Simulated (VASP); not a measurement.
# SnSe2 (P-3m1) in VASP: single point with PBEsol

Aim: the single point of SnSe2 with PBEsol.

All numbers are computed with VASP 6.6.1; they aren't measurements. Logs are shortened: lines on timing, memory, paths and dates and some standing lists are left out, and cuts for length are marked.

### 1 The cell of the first run

Symmetry: P-3m1, No. 164, trigonal system. Conventional cell: a = 3.811 Å, b = 3.811 Å, c = 6.352 Å, α = 90.00°, β = 90.00°, γ = 120.00°. Within 3.6 Å of Sn (site symmetry -3m) lie 6 Se at 2.71 Å. Se (site symmetry 3m) has 3 Sn at 2.71 Å within 3.6 Å.

### 2 Single point, PBEsol (strain +0.0350 x Voigt [0, 0, 1, 0, 0, 0])

Contents of INCAR:

```
ALGO = Normal
EDIFF = 1E-6
ENCUT = 500
GGA = PS
GGA_COMPAT = False
ISIF = 2
ISMEAR = 0
LASPH = True
LCHARG = False
LREAL = False
LWAVE = False
NBANDS = 20
NELM = 120
PREC = Accurate
SIGMA = 0.05
```

Contents of KPOINTS:

```
k-points
0
Gamma
  12 12 6
```

Contents of POSCAR:

```
SnSe2
1.0
    3.8109987816      0.0000000000      0.0000000000
   -1.9054993908      3.3004217586      0.0000000000
    0.0000000000      0.0000000000      6.3517950000
Sn Se
1 2
Direct
    0.0000000000      0.0000000000      0.0000000000
    0.3333333333      0.6666666667      0.2500000000
    0.6666666667      0.3333333333      0.7500000000
```

Potentials or basis: VASP PAW PBE potentials, release 64 (Sn_d, Se).

Started as:

```bash
$ cat potpaw_PBE.64/Sn_d/POTCAR potpaw_PBE.64/Se/POTCAR > POTCAR
$ mpirun -np 1 vasp_std > vasp.out
```

OUTCAR:

```text
EDIFF = 1E-6
   ENCUT = 500
   GGA = PS
   ISIF = 2
   ISMEAR = 0
   LASPH = True
   LREAL = False
   NELM = 120
   PREC = Accurate

 ion  position               nearest neighbor table
   1  0.000  0.000  0.000-   2 2.71   3 2.71   2 2.71   3 2.71   3 2.71   2 2.71
   2  0.333  0.667  0.250-   1 2.71   1 2.71   1 2.71
   3  0.667  0.333  0.750-   1 2.71   1 2.71   1 2.71

  LATTYP: Found a hexagonal cell.
 ALAT       =     3.8109987816
 C/A-ratio  =     1.6667008740

  Lattice vectors:

 A1 = (   3.8109987816,   0.0000000000,   0.0000000000)
 A2 = (  -1.9054993908,   3.3004217586,   0.0000000000)
 A3 = (   0.0000000000,   0.0000000000,   6.3517950000)

Analysis of symmetry for initial positions (statically):
=====================================================================
 Subroutine PRICEL returns:
 Original cell was already a primitive cell.

 Routine SETGRP: Setting up the symmetry group for a
 hexagonal supercell.

 Subroutine GETGRP returns: Found 12 space group operations
 (whereof 12 operations were pure point group operations)
 out of a pool of 24 trial point group operations.

The static configuration has the point symmetry D_3d.

Analysis of symmetry for dynamics (positions and initial velocities):
=====================================================================
 Subroutine PRICEL returns:
 Original cell was already a primitive cell.

 Routine SETGRP: Setting up the symmetry group for a
 hexagonal supercell.

 Subroutine GETGRP returns: Found 12 space group operations
 (whereof 12 operations were pure point group operations)
 out of a pool of 24 trial point group operations.

The dynamic configuration has the point symmetry D_3d.

 Subroutine INISYM returns: Found 12 space group operations
 (whereof 12 operations are pure point group operations),
 and found     1 'primitive' translations

----------------------------------------------------------------------------------------

                                     Primitive cell

  volume of cell :      79.8923

  direct lattice vectors                    reciprocal lattice vectors
     3.810998782  0.000000000  0.000000000     0.262398405  0.151495789  0.000000000
    -1.905499391  3.300421759  0.000000000     0.000000000  0.302991579  0.000000000
     0.000000000  0.000000000  6.351795000     0.000000000  0.000000000  0.157435811

  length of vectors
     3.810998782  3.810998782  6.351795000     0.302991579  0.302991579  0.157435811

  position of ions in fractional coordinates (direct lattice)
     0.000000000  0.000000000  0.000000000
     0.333333333  0.666666667  0.250000000
     0.666666667  0.333333333  0.750000000

  ion indices of the primitive-cell ions
   primitive index   ion index
                 1           1
                 2           2
                 3           3

----------------------------------------------------------------------------------------

 KPOINTS: k-points

Automatic generation of k-mesh.
 Grid dimensions read from file:
 generate k-points for:   12   12    6

 Generating k-lattice:

  Cartesian coordinates                     Fractional coordinates (reciprocal lattice)
     0.021866534  0.012624649  0.000000000     0.083333333  0.000000000  0.000000000
     0.000000000  0.025249298  0.000000000     0.000000000  0.083333333  0.000000000
     0.000000000  0.000000000  0.026239302     0.000000000  0.000000000  0.166666667

  Length of vectors
     0.025249298  0.025249298  0.026239302

  Shift w.r.t. Gamma in fractional coordinates (k-lattice)
     0.000000000  0.000000000  0.000000000

 Subroutine IBZKPT returns following result:
 ===========================================

 Found    100 irreducible k-points:

 Following reciprocal coordinates:
            Coordinates               Weight
  0.000000  0.000000  0.000000      1.000000
  0.083333  0.000000  0.000000      6.000000
  0.166667  0.000000  0.000000      6.000000
  0.250000  0.000000  0.000000      6.000000
  0.333333  0.000000  0.000000      6.000000
  0.416667  0.000000  0.000000      6.000000
[... 16 lines left out ...]
  0.166667  0.000000  0.166667      6.000000
  0.000000  0.166667  0.166667      6.000000
 [... further k-points ...]
   k-points           NKPTS =    100   k-points in BZ     NKDIM =    100   number of bands    NBANDS=     20
   number of dos      NEDOS =    301   number of ions     NIONS =      3
   total plane-waves  NPLWV =  37632
   dimension x,y,z NGX =    28 NGY =   28 NGZ =   48
   dimension x,y,z NGXF=    56 NGYF=   56 NGZF=   96
   ions per type =               1   2
   NGX,Y,Z   is equivalent  to a cutoff of  12.21, 12.21, 12.56 a.u.
   NGXF,Y,Z  is equivalent  to a cutoff of  24.43, 24.43, 25.13 a.u.
 SYSTEM =  unknown system
   PREC   = accura    normal or accurate (medium, high low for compatibility)
   ISTART =      0    job   : 0-new  1-cont  2-samecut
   ICHARG =      2    charge: 1-file 2-atom 10-const
   ISPIN  =      1    spin polarized calculation?
   LNONCOLLINEAR =      F non collinear calculations
   LSORBIT =      F    spin-orbit coupling
   LASPH  =      T    aspherical Exc in radial PAW
   ENCUT  =  500.0 eV  36.75 Ry    6.06 a.u.   6.95  6.95 11.58*2*pi/ulx,y,z
   NELM   =    120;   NELMIN=  2; NELMDL= -5     # of ELM steps
   EDIFF  = 0.1E-05   stopping-criterion for ELM
   LREAL  =      F    real-space projection
   EDIFFG = 0.1E-04   stopping-criterion for IOM
   NSW    =      0    number of steps for IOM
   IBRION =     -1    ionic relax: 0-MD 1-quasi-New 2-CG
   NFREE  =      0    steps in history (QN), initial steepest desc. (CG)
   ISIF   =      2    stress and relaxation
   ISYM   =      2    0-nonsym 1-usesym 2-fastsym
   POTIM  = 0.5000    time-step for ionic-motion
   TEBEG  =    0.0;   TEEND  =   0.0 temperature during run
   PSTRESS=    0.0 pullay stress
   NELECT =      26.0000    total number of electrons
   NUPDOWN=      -1.0000    fix difference up-down
   EMIN   =  10.00;   EMAX   =-10.00  energy-range for DOS
   EFERMI =   0.00;   METHOD = LEGACY
   ISMEAR =     0;   SIGMA  =   0.05  broadening in eV -4-tet -1-fermi 0-gaus
   EFERMI_NEDOS =   21; number of points for ismear=-14 and -15
   IALGO  =     38    algorithm
   IMIX   =      4    mixing-type and parameters
     AMIX     =   0.40;   BMIX     =  1.00
     AMIX_MAG =   1.60;   BMIX_MAG =  1.00
  volume/ion in A,a.u.               =      26.63       179.71
  Fermi-wavevector in a.u.,A,eV,Ry     =   1.126067  2.127959 17.252564  1.268028
  Thomas-Fermi vector in A             =   2.262747
   LORBIT       =      0    0 simple, 1 ext, 2 COOP (PROOUT), +10 PAW based schemes
   GGA     = PS    functional components
   LHFCALC =     F    Hartree Fock is set to
   AEXX    =    0.0000 exact exchange contribution
   IVDW    =     0    specifies the selected vdW correction
   LEPSILON=     F    determine dielectric tensor
   LRPA    =     F    only Hartree local field effects (RPA)
 non-spin polarized calculation
 Gauss-broadening in eV      SIGMA  =   0.05
  energy-cutoff  :      500.00
  volume of cell :       79.89
 maximum number of plane-waves:      2046
   NGX = 13   NGY = 13   NGZ = 23

 number of electron      25.9999997 magnetization

 Free energy of the ion-electron system (eV)
  ---------------------------------------------------
  ext. energy  EPLUGINS =         0.00000000
  ---------------------------------------------------
  free energy    TOTEN  =       -12.98053898 eV

  energy without entropy =      -12.98053898  energy(sigma->0) =      -12.98053898

 E-fermi :   3.9246     XC(G=0):  -9.4824

 val. band max:        3.7014382884   @ k =   0.1667   0.0000   0.1667
 cond. band min:       4.2820619635   @ k =   0.5000   0.0000   0.3333
 fundamental gap:      0.5806236750
 Fermi energy:         3.9245696683

 k-point     1 :       0.0000    0.0000    0.0000
  band No.  band energies     occupation
      1     -17.4199      2.00000
      2     -17.4199      2.00000
      3     -17.3807      2.00000
      4     -17.3686      2.00000
      5     -17.3686      2.00000
      6     -10.0871      2.00000
[... 12 lines left out ...]
     19      12.6518      0.00000
     20      12.6521      0.00000

 k-point     2 :       0.0833    0.0000    0.0000
  band No.  band energies     occupation
      1     -17.4228      2.00000
      2     -17.4172      2.00000
      3     -17.3787      2.00000
      4     -17.3706      2.00000
      5     -17.3685      2.00000
      6     -10.0186      2.00000
[... 12 lines left out ...]
     19      11.8957      0.00000
     20      12.7662      0.00000

 k-point     3 :       0.1667    0.0000    0.0000
  band No.  band energies     occupation
      1     -17.4315      2.00000
      2     -17.4102      2.00000
      3     -17.3770      2.00000
      4     -17.3714      2.00000
      5     -17.3674      2.00000
      6      -9.8178      2.00000
[... 12 lines left out ...]
     19      11.8828      0.00000
     20      12.9223      0.00000

 k-point     4 :       0.2500    0.0000    0.0000
  band No.  band energies     occupation
      1     -17.4446      2.00000
      2     -17.4028      2.00000
      3     -17.3827      2.00000
      4     -17.3638      2.00000
      5     -17.3631      2.00000
      6      -9.5005      2.00000
[... 12 lines left out ...]
     19      11.9428      0.00000
     20      12.9390      0.00000

 k-point     5 :       0.3333    0.0000    0.0000
  band No.  band energies     occupation
      1     -17.4585      2.00000
      2     -17.3983      2.00000
      3     -17.3882      2.00000
      4     -17.3573      2.00000
      5     -17.3541      2.00000
      6      -9.1033      2.00000
[... 12 lines left out ...]
     19      12.5867      0.00000
     20      13.1734      0.00000
[... 353 lines left out ...]
      6      -9.9859      2.00000
[... 12 lines left out ...]
     19      11.7724      0.00000
     20      12.7564      0.00000

 k-point    22 :       0.0000    0.0833    0.1667
  band No.  band energies     occupation
      1     -17.4228      2.00000
      2     -17.4172      2.00000
      3     -17.3787      2.00000
      4     -17.3706      2.00000
      5     -17.3685      2.00000
      6      -9.9859      2.00000
[... 12 lines left out ...]
     19      11.7967      0.00000
     20      12.5132      0.00000

 k-point    23 :       0.1667    0.0000    0.1667
  band No.  band energies     occupation
      1     -17.4315      2.00000
      2     -17.4102      2.00000
      3     -17.3770      2.00000
      4     -17.3714      2.00000
      5     -17.3674      2.00000
      6      -9.7858      2.00000
[... 12 lines left out ...]
     19      12.1532      0.00000
     20      12.4397      0.00000

 k-point    24 :       0.0000    0.1667    0.1667
  band No.  band energies     occupation
      1     -17.4315      2.00000
      2     -17.4102      2.00000
      3     -17.3770      2.00000
      4     -17.3713      2.00000
      5     -17.3674      2.00000
      6      -9.7856      2.00000
[... 12 lines left out ...]
     19      11.6594      0.00000
     20      12.6407      0.00000

 [... further k-points ...]

------------------------ aborting loop because EDIFF is reached ----------------------------------------

  FORCE on cell =-STRESS in cart. coord.  units (eV):
  Direction    XX          YY          ZZ          XY          YZ          ZX
  --------------------------------------------------------------------------------------
  -------------------------------------------------------------------------------------
  Total        0.0452519      0.0452519     -0.0730171     -0.0000000      0.0000000      0.0000000
  in kB        0.9074916      0.9074916     -1.4643007     -0.0000000      0.0000000      0.0000000
  external PRESSURE =       0.1168942 kB  Pullay stress =       0.0000000 kB

 VOLUME and BASIS-vectors are now :
 -----------------------------------------------------------------------------
  energy-cutoff  :      500.00
  volume of cell :       79.89
      direct lattice vectors                 reciprocal lattice vectors
     3.810998782  0.000000000  0.000000000     0.262398405  0.151495789  0.000000000
    -1.905499391  3.300421759  0.000000000     0.000000000  0.302991579  0.000000000
     0.000000000  0.000000000  6.351795000     0.000000000  0.000000000  0.157435811

 POSITION                                       TOTAL-FORCE (eV/Angst)
 -----------------------------------------------------------------------------------
      0.00000      0.00000      0.00000        -0.000000      0.000000      0.000000
     -0.00000      2.20028      1.58795        -0.000000      0.000000      0.038942
      1.90550      1.10014      4.76385         0.000000     -0.000000     -0.038942
 -----------------------------------------------------------------------------------
    total drift:                               -0.000000     -0.000000     -0.000000

  FREE ENERGIE OF THE ION-ELECTRON SYSTEM (eV)
  ---------------------------------------------------
  free  energy   TOTEN  =       -12.9805389775 eV

  energy  without entropy=      -12.9805389775  energy(sigma->0) =      -12.98053898
```

It took 1.8 min on 1 thread of Intel Xeon 8481C, shared host; peak memory 0.28 GiB.

Results:

- Free energy: -12.9805 eV
- Pressure: 0.0 GPa
- Largest force: 0.039 eV/Å
- Band gap on the k mesh: 0.58 eV (least direct gap 1.11 eV)

Forces in eV/Å, atoms in the order of the input:
```
Sn   0.000  0.000  0.000
Se   0.000  0.000  0.039
Se   0.000  0.000 -0.039
```

Stress tensor (GPa, compression positive):
```
 0.09  0.00  0.00
 0.00  0.09  0.00
 0.00  0.00 -0.15
```

Levels at points of the mesh, in eV from the valence-band top:
```
           k point  band 11  band 12  band 13  band 14  band 15  band 16
(0.00, 0.00, 0.00)    -0.26    -0.23    -0.23     0.97     3.02     4.62
(0.50, 0.00, 0.00)    -2.43    -1.25    -0.28     1.06     3.66     5.28
(0.00, 0.00, 0.50)    -0.61    -0.10    -0.10     2.39     2.92     4.40
(0.50, 0.00, 0.50)    -2.09    -0.83    -0.61     0.62     4.03     4.61
```

Caveat: the cell differs from its parent crystal (strain +0.0350 x Voigt [0, 0, 1, 0, 0, 0]); semilocal functionals underestimate gaps, and a narrow one can read as zero; the PAW data sets were made with another functional, which shifts forces and pressure a little; spin-orbit coupling is left out, which moves the levels of the heavy elements; this functional lacks dispersion, which binds layers or chains, so the pressure and a relaxed spacing across them are unreliable. A k mesh can miss the band edges.
